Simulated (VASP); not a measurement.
# InSb (F-43m) in VASP: single point with PBEsol

Aim: the single point of InSb with PBEsol.

All numbers are computed with VASP 6.6.1; they aren't measurements. Logs are shortened: lines on timing, memory, paths and dates and some standing lists are left out, and cuts for length are marked.

## (1) The cell of the first run

Symmetry: F-43m, No. 216, cubic system. The conventional cell has a = 6.479 Å, b = 6.479 Å, c = 6.479 Å, α = 90.00°, β = 90.00°, γ = 90.00°. Within 3.7 Å of In (site symmetry -43m) lie 4 Sb at 2.81 Å. Within 3.7 Å of Sb (site symmetry -43m) lie 4 In at 2.81 Å.

## (2) Single point, PBEsol

File INCAR:

```
ALGO = Normal
EDIFF = 1E-6
ENCUT = 500
GGA = PS
GGA_COMPAT = False
ISIF = 2
ISMEAR = 0
LASPH = True
LCHARG = False
LREAL = False
LWAVE = False
NBANDS = 16
NELM = 120
PREC = Accurate
SIGMA = 0.1
```

File KPOINTS:

```
k-points
0
Gamma
  12 12 12
```

File POSCAR:

```
InSb
1.0
    0.0000000000      3.2395000000      3.2395000000
    3.2395000000      0.0000000000      3.2395000000
    3.2395000000      3.2395000000      0.0000000000
In Sb
1 1
Direct
    0.0000000000      0.0000000000      0.0000000000
    0.2500000000      0.2500000000      0.2500000000
```

Potentials or basis: VASP PAW PBE potentials, release 64 (In_d, Sb).

The run is started by

```console
> cat potpaw_PBE.64/In_d/POTCAR potpaw_PBE.64/Sb/POTCAR > POTCAR
> mpirun -np 1 vasp_std > vasp.out
```

OUTCAR:

```text
EDIFF = 1E-6
   ENCUT = 500
   GGA = PS
   ISIF = 2
   ISMEAR = 0
   LASPH = True
   LREAL = False
   NELM = 120
   PREC = Accurate

 ion  position               nearest neighbor table
   1  0.000  0.000  0.000-   2 2.81   2 2.81   2 2.81   2 2.81
   2  0.250  0.250  0.250-   1 2.81   1 2.81   1 2.81   1 2.81

  LATTYP: Found a face centered cubic cell.
 ALAT       =     6.4790000000

  Lattice vectors:

 A1 = (   0.0000000000,   3.2395000000,   3.2395000000)
 A2 = (   3.2395000000,   0.0000000000,   3.2395000000)
 A3 = (   3.2395000000,   3.2395000000,   0.0000000000)

Analysis of symmetry for initial positions (statically):
=====================================================================
 Subroutine PRICEL returns:
 Original cell was already a primitive cell.

 Routine SETGRP: Setting up the symmetry group for a
 face centered cubic supercell.

 Subroutine GETGRP returns: Found 24 space group operations
 (whereof 24 operations were pure point group operations)
 out of a pool of 48 trial point group operations.

The static configuration has the point symmetry T_d .

Analysis of symmetry for dynamics (positions and initial velocities):
=====================================================================
 Subroutine PRICEL returns:
 Original cell was already a primitive cell.

 Routine SETGRP: Setting up the symmetry group for a
 face centered cubic supercell.

 Subroutine GETGRP returns: Found 24 space group operations
 (whereof 24 operations were pure point group operations)
 out of a pool of 48 trial point group operations.

The dynamic configuration has the point symmetry T_d .

 Subroutine INISYM returns: Found 24 space group operations
 (whereof 24 operations are pure point group operations),
 and found     1 'primitive' translations

----------------------------------------------------------------------------------------

                                     Primitive cell

  volume of cell :      67.9930

  direct lattice vectors                    reciprocal lattice vectors
     0.000000000  3.239500000  3.239500000    -0.154344806  0.154344806  0.154344806
     3.239500000  0.000000000  3.239500000     0.154344806 -0.154344806  0.154344806
     3.239500000  3.239500000  0.000000000     0.154344806  0.154344806 -0.154344806

  length of vectors
     4.581344835  4.581344835  4.581344835     0.267333046  0.267333046  0.267333046

  position of ions in fractional coordinates (direct lattice)
     0.000000000  0.000000000  0.000000000
     0.250000000  0.250000000  0.250000000

  ion indices of the primitive-cell ions
   primitive index   ion index
                 1           1
                 2           2

----------------------------------------------------------------------------------------

 KPOINTS: k-points

Automatic generation of k-mesh.
 Grid dimensions read from file:
 generate k-points for:   12   12   12

 Generating k-lattice:

  Cartesian coordinates                     Fractional coordinates (reciprocal lattice)
    -0.012862067  0.012862067  0.012862067     0.083333333  0.000000000  0.000000000
     0.012862067 -0.012862067  0.012862067     0.000000000  0.083333333  0.000000000
     0.012862067  0.012862067 -0.012862067     0.000000000  0.000000000  0.083333333

  Length of vectors
     0.022277754  0.022277754  0.022277754

  Shift w.r.t. Gamma in fractional coordinates (k-lattice)
     0.000000000  0.000000000  0.000000000

 Subroutine IBZKPT returns following result:
 ===========================================

 Found     72 irreducible k-points:

 Following reciprocal coordinates:
            Coordinates               Weight
  0.000000  0.000000  0.000000      1.000000
  0.083333  0.000000  0.000000      8.000000
  0.166667  0.000000  0.000000      8.000000
  0.250000  0.000000  0.000000      8.000000
  0.333333  0.000000  0.000000      8.000000
  0.416667  0.000000  0.000000      8.000000
[... 16 lines left out ...]
  0.500000  0.166667  0.000000     24.000000
 -0.416667  0.166667  0.000000     24.000000
 [... further k-points ...]
   k-points           NKPTS =     72   k-points in BZ     NKDIM =     72   number of bands    NBANDS=     16
   number of dos      NEDOS =    301   number of ions     NIONS =      2
   total plane-waves  NPLWV =  46656
   dimension x,y,z NGX =    36 NGY =   36 NGZ =   36
   dimension x,y,z NGXF=    72 NGYF=   72 NGZF=   72
   ions per type =               1   1
   NGX,Y,Z   is equivalent  to a cutoff of  13.06, 13.06, 13.06 a.u.
   NGXF,Y,Z  is equivalent  to a cutoff of  26.13, 26.13, 26.13 a.u.
 SYSTEM =  unknown system
   PREC   = accura    normal or accurate (medium, high low for compatibility)
   ISTART =      0    job   : 0-new  1-cont  2-samecut
   ICHARG =      2    charge: 1-file 2-atom 10-const
   ISPIN  =      1    spin polarized calculation?
   LNONCOLLINEAR =      F non collinear calculations
   LSORBIT =      F    spin-orbit coupling
   LASPH  =      T    aspherical Exc in radial PAW
   ENCUT  =  500.0 eV  36.75 Ry    6.06 a.u.   8.35  8.35  8.35*2*pi/ulx,y,z
   NELM   =    120;   NELMIN=  2; NELMDL= -5     # of ELM steps
   EDIFF  = 0.1E-05   stopping-criterion for ELM
   LREAL  =      F    real-space projection
   EDIFFG = 0.1E-04   stopping-criterion for IOM
   NSW    =      0    number of steps for IOM
   IBRION =     -1    ionic relax: 0-MD 1-quasi-New 2-CG
   NFREE  =      0    steps in history (QN), initial steepest desc. (CG)
   ISIF   =      2    stress and relaxation
   ISYM   =      2    0-nonsym 1-usesym 2-fastsym
   POTIM  = 0.5000    time-step for ionic-motion
   TEBEG  =    0.0;   TEEND  =   0.0 temperature during run
   PSTRESS=    0.0 pullay stress
   NELECT =      18.0000    total number of electrons
   NUPDOWN=      -1.0000    fix difference up-down
   EMIN   =  10.00;   EMAX   =-10.00  energy-range for DOS
   EFERMI =   0.00;   METHOD = LEGACY
   ISMEAR =     0;   SIGMA  =   0.10  broadening in eV -4-tet -1-fermi 0-gaus
   EFERMI_NEDOS =   21; number of points for ismear=-14 and -15
   IALGO  =     38    algorithm
   IMIX   =      4    mixing-type and parameters
     AMIX     =   0.40;   BMIX     =  1.00
     AMIX_MAG =   1.60;   BMIX_MAG =  1.00
  volume/ion in A,a.u.               =      34.00       229.42
  Fermi-wavevector in a.u.,A,eV,Ry     =   1.051181  1.986445 15.034198  1.104982
  Thomas-Fermi vector in A             =   2.186214
   LORBIT       =      0    0 simple, 1 ext, 2 COOP (PROOUT), +10 PAW based schemes
   GGA     = PS    functional components
   LHFCALC =     F    Hartree Fock is set to
   AEXX    =    0.0000 exact exchange contribution
   IVDW    =     0    specifies the selected vdW correction
   LEPSILON=     F    determine dielectric tensor
   LRPA    =     F    only Hartree local field effects (RPA)
 non-spin polarized calculation
 Gauss-broadening in eV      SIGMA  =   0.10
  energy-cutoff  :      500.00
  volume of cell :       67.99
 maximum number of plane-waves:      1759
 NGX is ok and might be reduce to    36

 number of electron      17.9999993 magnetization

 Free energy of the ion-electron system (eV)
  ---------------------------------------------------
  ext. energy  EPLUGINS =         0.00000000
  ---------------------------------------------------
  free energy    TOTEN  =        -7.69715660 eV

  energy without entropy =       -7.69701186  energy(sigma->0) =       -7.69708423

 E-fermi :   5.0162     XC(G=0):  -8.8694

 val. band max:        4.9617240345   @ k =   0.0000   0.0000   0.0000
 cond. band min:       5.4331538845   @ k =   0.5000   0.0000   0.0000
 fundamental gap:      0.4714298501
 Fermi energy:         5.0162301846

 k-point     1 :       0.0000    0.0000    0.0000
  band No.  band energies     occupation
      1      -9.5790      2.00000
      2      -9.5790      2.00000
      3      -9.5790      2.00000
      4      -9.4924      2.00000
      5      -9.4924      2.00000
      6      -5.7878      2.00000
[... 8 lines left out ...]
     15      13.2474      0.00000
     16      13.2474      0.00000

 k-point     2 :       0.0833    0.0000    0.0000
  band No.  band energies     occupation
      1      -9.5824      2.00000
      2      -9.5775      2.00000
      3      -9.5775      2.00000
      4      -9.4925      2.00000
      5      -9.4925      2.00000
      6      -5.7240      2.00000
[... 8 lines left out ...]
     15      12.6820      0.00000
     16      12.6820      0.00000

 k-point     3 :       0.1667    0.0000    0.0000
  band No.  band energies     occupation
      1      -9.5916      2.00000
      2      -9.5735      2.00000
      3      -9.5735      2.00000
      4      -9.4927      2.00000
      5      -9.4927      2.00000
      6      -5.5376      2.00000
[... 8 lines left out ...]
     15      12.2401      0.00000
     16      12.2401      0.00000

 k-point     4 :       0.2500    0.0000    0.0000
  band No.  band energies     occupation
      1      -9.6040      2.00000
      2      -9.5684      2.00000
      3      -9.5684      2.00000
      4      -9.4926      2.00000
      5      -9.4926      2.00000
      6      -5.2459      2.00000
[... 8 lines left out ...]
     15      12.2116      0.00000
     16      12.2116      0.00000
[... 324 lines left out ...]
 k-point    22 :       0.4167    0.1667    0.0000
  band No.  band energies     occupation
      1      -9.6299      2.00000
      2      -9.5570      2.00000
      3      -9.5542      2.00000
      4      -9.4982      2.00000
      5      -9.4885      2.00000
      6      -4.5758      2.00000
[... 8 lines left out ...]
     15      13.5073      0.00000
     16      14.1843      0.00000

 k-point    23 :       0.5000    0.1667    0.0000
  band No.  band energies     occupation
      1      -9.6342      2.00000
      2      -9.5558      2.00000
      3      -9.5529      2.00000
      4      -9.4962      2.00000
      5      -9.4894      2.00000
      6      -4.3013      2.00000
[... 8 lines left out ...]
     15      13.8919      0.00000
     16      14.2108      0.00000

 k-point    24 :      -0.4167    0.1667    0.0000
  band No.  band energies     occupation
      1      -9.6338      2.00000
      2      -9.5558      2.00000
      3      -9.5538      2.00000
      4      -9.4940      2.00000
      5      -9.4913      2.00000
      6      -4.2577      2.00000
[... 8 lines left out ...]
     15      13.1751      0.00000
     16      13.4359      0.00000

 [... further k-points ...]

------------------------ aborting loop because EDIFF is reached ----------------------------------------

  FORCE on cell =-STRESS in cart. coord.  units (eV):
  Direction    XX          YY          ZZ          XY          YZ          ZX
  --------------------------------------------------------------------------------------
  -------------------------------------------------------------------------------------
  Total        0.3590391      0.3590391      0.3590391      0.0000000      0.0000000      0.0000000
  in kB        8.4603501      8.4603501      8.4603501      0.0000000      0.0000000      0.0000000
  external PRESSURE =       8.4603501 kB  Pullay stress =       0.0000000 kB

 VOLUME and BASIS-vectors are now :
 -----------------------------------------------------------------------------
  energy-cutoff  :      500.00
  volume of cell :       67.99
      direct lattice vectors                 reciprocal lattice vectors
     0.000000000  3.239500000  3.239500000    -0.154344806  0.154344806  0.154344806
     3.239500000  0.000000000  3.239500000     0.154344806 -0.154344806  0.154344806
     3.239500000  3.239500000  0.000000000     0.154344806  0.154344806 -0.154344806

 POSITION                                       TOTAL-FORCE (eV/Angst)
 -----------------------------------------------------------------------------------
      0.00000      0.00000      0.00000        -0.000000     -0.000000     -0.000000
      1.61975      1.61975      1.61975         0.000000      0.000000      0.000000
 -----------------------------------------------------------------------------------
    total drift:                                0.000000      0.000000      0.000000

  FREE ENERGIE OF THE ION-ELECTRON SYSTEM (eV)
  ---------------------------------------------------
  free  energy   TOTEN  =        -7.6971566004 eV

  energy  without entropy=       -7.6970118647  energy(sigma->0) =       -7.69708423
```

Wall time 52 s (1 thread of Intel Xeon 8481C, shared host); peak memory 0.25 GiB.

Results:

```
Free energy            : -7.6972 eV
Pressure               : 0.8 GPa
Band gap on the k mesh : zero (filled and empty bands touch)
```

Levels at points of the mesh, in eV from the Fermi level:
```tsv
k point	band 7	band 8	band 9	band 10	band 11	band 12
(0.00, 0.00, 0.00)	-0.32	-0.05	-0.05	-0.05	2.88	2.88
(0.50, 0.00, 0.00)	-5.71	-1.07	-1.07	0.42	3.72	3.72
(0.50, 0.50, 0.00)	-6.00	-2.33	-2.33	1.20	1.21	8.07
```

Caveat: semilocal functionals underestimate gaps, and a narrow one can read as zero; the PAW data sets were made with another functional, which shifts forces and pressure a little; spin-orbit coupling is left out, which moves the levels of the heavy elements.

The gap in the log of VASP goes by the Fermi energy; the results here count the filled bands.